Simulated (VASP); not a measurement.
# CaHOs (P4/mmm) in VASP: relaxation of cell and atoms with PBE

Aim: the relaxation of cell and atoms of CaHOs with PBE.

Program: VASP 6.6.1. These are calculated values, not measurements. Logs are shortened: lines on timing, memory, paths and dates and some standing lists are left out, and cuts for length are marked.

**1. The cell of the first run**

Symmetry: P4/mmm, No. 123, tetragonal system. Conventional cell: a = 3.086 Å, b = 3.086 Å, c = 4.959 Å, α = 90.00°, β = 90.00°, γ = 90.00°. Within 2.9 Å of Ca (site symmetry 4/mmm) lie 4 H at 2.18 Å and 2 Os at 2.48 Å. Within 2.9 Å of H (site symmetry 4/mmm) lie 4 Ca at 2.18 Å. Os (site symmetry 4/mmm) has 2 Ca at 2.48 Å and 4 Os at 3.09 Å and 8 H at 3.30 Å within 3.4 Å.

The cell was generated, and may not be a known phase.

**2. Relaxation of cell and atoms, PBE**

The input, INCAR:

```
SYSTEM = CaHOs
ALGO     = Normal         ! electronic algorithm
EDIFF    = 1E-7           ! SCF threshold, eV
EDIFFG   = -0.04          ! ionic threshold
ENCUT    = 600            ! plane-wave cutoff, eV
GGA      = PE             ! functional
GGA_COMPAT= .FALSE.      
IBRION   = 2              ! ionic algorithm
ISIF     = 3              ! what is computed and relaxed
ISMEAR   = 0              ! smearing method
LASPH    = .TRUE.         ! aspherical terms in the spheres
LCHARG   = .FALSE.        ! write CHGCAR
LREAL    = .FALSE.        ! projectors in reciprocal space
LWAVE    = .FALSE.        ! write WAVECAR
NELM     = 120            ! most SCF steps
NELMIN   = 4            
NSW      = 90             ! ionic steps
PREC     = Accurate       ! precision mode
SIGMA    = 0.1            ! smearing width, eV
```

The input, KPOINTS:

```
k-points
0
G
  6 6 4
  0 0 0
```

The input, POSCAR:

```
CaHOs
1.0
    3.0864599500      0.0000000000      0.0000000000
    0.0000000000      3.0864599500      0.0000000000
    0.0000000000      0.0000000000      4.9592822300
Ca H Os
1 1 1
Direct
    0.0000000000      0.0000000000      0.0000000000
    0.5000000000      0.5000000000      0.0000000000
    0.0000000000      0.0000000000      0.5000000000
```

Potentials or basis: VASP PAW PBE potentials, release 64 (Ca_sv, H, Os).

Started as:

```bash
$ cat potpaw_PBE.64/Ca_sv/POTCAR potpaw_PBE.64/H/POTCAR potpaw_PBE.64/Os/POTCAR > POTCAR
$ mpirun -np 1 vasp_std > vasp.out
```

OUTCAR:

```text
SYSTEM = CaHOs
   EDIFF = 1E-7
   EDIFFG = -0.04
   ENCUT = 600
   GGA = PE
   IBRION = 2
   ISIF = 3
   ISMEAR = 0
   LASPH = .TRUE.
   LREAL = .FALSE.
   NELM = 120
   NELMIN = 4
   NSW = 90
   PREC = Accurate

 ion  position               nearest neighbor table
   1  0.000  0.000  0.000-   3 2.48   3 2.48
   2  0.500  0.500  0.000-
   3  0.000  0.000  0.500-   1 2.48   1 2.48

  LATTYP: Found a simple tetragonal cell.
 ALAT       =     3.0864599500
 C/A-ratio  =     1.6067865161

  Lattice vectors:

 A1 = (   3.0864599500,   0.0000000000,   0.0000000000)
 A2 = (   0.0000000000,   3.0864599500,   0.0000000000)
 A3 = (   0.0000000000,   0.0000000000,   4.9592822300)

Analysis of symmetry for initial positions (statically):
=====================================================================
 Subroutine PRICEL returns:
 Original cell was already a primitive cell.

 Routine SETGRP: Setting up the symmetry group for a
 simple tetragonal supercell.

 Subroutine GETGRP returns: Found 16 space group operations
 (whereof 16 operations were pure point group operations)
 out of a pool of 16 trial point group operations.

The static configuration has the point symmetry D_4h.

Analysis of symmetry for dynamics (positions and initial velocities):
=====================================================================
 Subroutine PRICEL returns:
 Original cell was already a primitive cell.

 Routine SETGRP: Setting up the symmetry group for a
 simple tetragonal supercell.

 Subroutine GETGRP returns: Found 16 space group operations
 (whereof 16 operations were pure point group operations)
 out of a pool of 16 trial point group operations.

The dynamic configuration has the point symmetry D_4h.

 Subroutine INISYM returns: Found 16 space group operations
 (whereof 16 operations are pure point group operations),
 and found     1 'primitive' translations

----------------------------------------------------------------------------------------

                                     Primitive cell

  volume of cell :      47.2433

  direct lattice vectors                    reciprocal lattice vectors
     3.086459950  0.000000000  0.000000000     0.323995780  0.000000000  0.000000000
     0.000000000  3.086459950  0.000000000     0.000000000  0.323995780  0.000000000
     0.000000000  0.000000000  4.959282230     0.000000000  0.000000000  0.201642083

  length of vectors
     3.086459950  3.086459950  4.959282230     0.323995780  0.323995780  0.201642083

  position of ions in fractional coordinates (direct lattice)
     0.000000000  0.000000000  0.000000000
     0.500000000  0.500000000  0.000000000
     0.000000000  0.000000000  0.500000000

  ion indices of the primitive-cell ions
   primitive index   ion index
                 1           1
                 2           2
                 3           3

----------------------------------------------------------------------------------------

 KPOINTS: k-points

Automatic generation of k-mesh.
 Grid dimensions read from file:
 generate k-points for:    6    6    4

 Generating k-lattice:

  Cartesian coordinates                     Fractional coordinates (reciprocal lattice)
     0.053999297  0.000000000  0.000000000     0.166666667  0.000000000  0.000000000
     0.000000000  0.053999297  0.000000000     0.000000000  0.166666667  0.000000000
     0.000000000  0.000000000  0.050410521     0.000000000  0.000000000  0.250000000

  Length of vectors
     0.053999297  0.053999297  0.050410521

  Shift w.r.t. Gamma in fractional coordinates (k-lattice)
     0.000000000  0.000000000  0.000000000

 Subroutine IBZKPT returns following result:
 ===========================================

 Found     30 irreducible k-points:

 Following reciprocal coordinates:
            Coordinates               Weight
  0.000000  0.000000  0.000000      1.000000
  0.166667  0.000000  0.000000      4.000000
  0.333333  0.000000  0.000000      4.000000
  0.500000  0.000000  0.000000      2.000000
  0.166667  0.166667  0.000000      4.000000
  0.333333  0.166667  0.000000      8.000000
[... 16 lines left out ...]
  0.333333  0.000000  0.500000      4.000000
  0.500000  0.000000  0.500000      2.000000
 [... further k-points ...]
   k-points           NKPTS =     30   k-points in BZ     NKDIM =     30   number of bands    NBANDS=     13
   number of dos      NEDOS =    301   number of ions     NIONS =      3
   total plane-waves  NPLWV =  31360
   dimension x,y,z NGX =    28 NGY =   28 NGZ =   40
   dimension x,y,z NGXF=    56 NGYF=   56 NGZF=   80
   ions per type =               1   1   1
   NGX,Y,Z   is equivalent  to a cutoff of  15.08, 15.08, 13.41 a.u.
   NGXF,Y,Z  is equivalent  to a cutoff of  30.16, 30.16, 26.82 a.u.
 SYSTEM =  CaHOs
   PREC   = accura    normal or accurate (medium, high low for compatibility)
   ISTART =      0    job   : 0-new  1-cont  2-samecut
   ICHARG =      2    charge: 1-file 2-atom 10-const
   ISPIN  =      1    spin polarized calculation?
   LNONCOLLINEAR =      F non collinear calculations
   LSORBIT =      F    spin-orbit coupling
   LASPH  =      T    aspherical Exc in radial PAW
   ENCUT  =  600.0 eV  44.10 Ry    6.64 a.u.   6.16  6.16  9.90*2*pi/ulx,y,z
   NELM   =    120;   NELMIN=  4; NELMDL= -5     # of ELM steps
   EDIFF  = 0.1E-06   stopping-criterion for ELM
   LREAL  =      F    real-space projection
   EDIFFG = -.4E-01   stopping-criterion for IOM
   NSW    =     90    number of steps for IOM
   IBRION =      2    ionic relax: 0-MD 1-quasi-New 2-CG
   NFREE  =      1    steps in history (QN), initial steepest desc. (CG)
   ISIF   =      3    stress and relaxation
   ISYM   =      2    0-nonsym 1-usesym 2-fastsym
   POTIM  = 0.5000    time-step for ionic-motion
   TEBEG  =    0.0;   TEEND  =   0.0 temperature during run
   PSTRESS=    0.0 pullay stress
   NELECT =      19.0000    total number of electrons
   NUPDOWN=      -1.0000    fix difference up-down
   EMIN   =  10.00;   EMAX   =-10.00  energy-range for DOS
   EFERMI =   0.00;   METHOD = LEGACY
   ISMEAR =     0;   SIGMA  =   0.10  broadening in eV -4-tet -1-fermi 0-gaus
   EFERMI_NEDOS =   21; number of points for ismear=-14 and -15
   IALGO  =     38    algorithm
   IMIX   =      4    mixing-type and parameters
     AMIX     =   0.40;   BMIX     =  1.00
     AMIX_MAG =   1.60;   BMIX_MAG =  1.00
  volume/ion in A,a.u.               =      15.75       106.27
  Fermi-wavevector in a.u.,A,eV,Ry     =   1.208405  2.283555 19.867821  1.460244
  Thomas-Fermi vector in A             =   2.344014
   LORBIT       =      0    0 simple, 1 ext, 2 COOP (PROOUT), +10 PAW based schemes
   GGA     = PE    functional components
   LHFCALC =     F    Hartree Fock is set to
   AEXX    =    0.0000 exact exchange contribution
   IVDW    =     0    specifies the selected vdW correction
   LEPSILON=     F    determine dielectric tensor
   LRPA    =     F    only Hartree local field effects (RPA)
 conjugate gradient relaxation of ions
 non-spin polarized calculation
 Gauss-broadening in eV      SIGMA  =   0.10
  energy-cutoff  :      600.00
  volume of cell :       47.24
 maximum number of plane-waves:      1604
 NGX is ok and might be reduce to    28

--------------------------------------- Ionic step        1  -------------------------------------------

 number of electron      19.0000001 magnetization

 Free energy of the ion-electron system (eV)
  ---------------------------------------------------
  ext. energy  EPLUGINS =         0.00000000
  ---------------------------------------------------
  free energy    TOTEN  =       -12.41572769 eV

  energy without entropy =      -12.39261859  energy(sigma->0) =      -12.40417314

------------------------ aborting loop because EDIFF is reached ----------------------------------------

  FORCE on cell =-STRESS in cart. coord.  units (eV):
  Direction    XX          YY          ZZ          XY          YZ          ZX
  --------------------------------------------------------------------------------------
  -------------------------------------------------------------------------------------
  Total       -3.6889036     -3.6889036      9.8728773      0.0000000      0.0000000      0.0000000
  in kB     -125.1030148   -125.1030148    334.8221699      0.0000000      0.0000000      0.0000000
  external PRESSURE =      28.2053801 kB  Pullay stress =       0.0000000 kB
[... 207 lines left out ...]
  energy  without entropy=      -13.7533991115  energy(sigma->0) =      -13.76423169

--------------------------------------- Ionic step        7  -------------------------------------------

 number of electron      19.0000004 magnetization

 Free energy of the ion-electron system (eV)
  ---------------------------------------------------
  ext. energy  EPLUGINS =         0.00000000
  ---------------------------------------------------
  free energy    TOTEN  =       -13.77563523 eV

  energy without entropy =      -13.75426760  energy(sigma->0) =      -13.76495141

 E-fermi :   3.8406     XC(G=0): -10.6001

 val. band max:        3.8262112460   @ k =   0.3333   0.3333   0.0000
 cond. band min:       3.8964116539   @ k =   0.3333   0.0000   0.0000
 fundamental gap:      0.0702004079
 Fermi energy:         3.8405921460

 k-point     1 :       0.0000    0.0000    0.0000
  band No.  band energies     occupation
      1     -36.4351      2.00000
      2     -17.3589      2.00000
      3     -16.8662      2.00000
      4     -16.8662      2.00000
      5      -2.8496      2.00000
      6      -0.9372      2.00000
      7       0.2703      2.00000
      8       1.7089      2.00000
      9       4.2140      0.00000
     10       4.4537      0.00000
     11       4.4537      0.00000
     12       5.3496      0.00000
     13       5.6190      0.00000
[... 353 lines left out ...]
 k-point    24 :       0.5000    0.0000    0.5000
  band No.  band energies     occupation
      1     -36.2125      2.00000
      2     -18.3701      2.00000
      3     -17.1838      2.00000
      4     -16.7221      2.00000
      5       0.2694      2.00000
      6       0.6528      2.00000
      7       2.4825      2.00000
      8       3.1632      2.00000
      9       3.3137      2.00000
     10       3.4997      2.00000
     11       4.8418      0.00000
     12       5.0896      0.00000
     13       6.8905      0.00000

 [... further k-points ...]

------------------------ aborting loop because EDIFF is reached ----------------------------------------

  FORCE on cell =-STRESS in cart. coord.  units (eV):
  Direction    XX          YY          ZZ          XY          YZ          ZX
  --------------------------------------------------------------------------------------
  -------------------------------------------------------------------------------------
  Total        0.0012670      0.0012670      0.0012511      0.0000000      0.0000000      0.0000000
  in kB        0.0432231      0.0432231      0.0426790      0.0000000      0.0000000      0.0000000
  external PRESSURE =       0.0430417 kB  Pullay stress =       0.0000000 kB
[... 18 lines left out ...]
  FREE ENERGIE OF THE ION-ELECTRON SYSTEM (eV)
  ---------------------------------------------------
  free  energy   TOTEN  =       -13.7756352258 eV

  energy  without entropy=      -13.7542675955  energy(sigma->0) =      -13.76495141

 reached required accuracy - stopping structural energy minimisation
```

Wall time 4.8 min (1 thread of Intel Xeon 8481C, shared host); peak memory 0.21 GiB.

Results:

* Free energy: -13.7756 eV
* Relaxed volume: 15.65 Å³/atom
* Relaxed cell: a = 2.834 Å, b = 2.834 Å, c = 5.847 Å, α = 90.00°, β = 90.00°, γ = 90.00°
* Space group after relaxing (to 0.1 Å): P4/mmm (No. 123)
* Energy gained by relaxing: 453.3 meV/atom
* Ionic steps: 7
* Pressure after relaxing: 0.0 GPa
* Band gap on the k mesh: zero (an odd number of electrons rules out a gap without spin polarisation)

Step by step:
```
step  energy change (eV)  largest force (eV/Å)  pressure (GPa)  volume (Å³)
   1              0.0000                0.0000            2.82        47.24
   2             -1.3070                0.0000           -2.60        48.44
   3             -1.3444                0.0000           -2.53        48.51
   4             -1.3476                0.0000           -2.45        48.52
   5             -1.3587                0.0000            0.45        46.76
   6             -1.3593                0.0000           -0.12        47.08
   7             -1.3599                0.0000            0.00        46.96
```

Final structure:
```yaml
crystal:
  lattice:
    - [2.83402, 0.00000, 0.00000]
    - [0.00000, 2.83402, 0.00000]
    - [0.00000, 0.00000, 5.84745]
  atoms:
    - { symbol: Ca, position: [0.00000, 0.00000, 0.00000] }
    - { symbol: H, position: [0.50000, 0.50000, 0.00000] }
    - { symbol: Os, position: [0.00000, 0.00000, 0.50000] }
```

Caveat: a cell axis changed by over 15 % at a fixed basis, so the end point is rough; spin-orbit coupling is left out, which moves the levels of the heavy elements.

The gap in the log of VASP goes by the Fermi energy; the results here count the filled bands.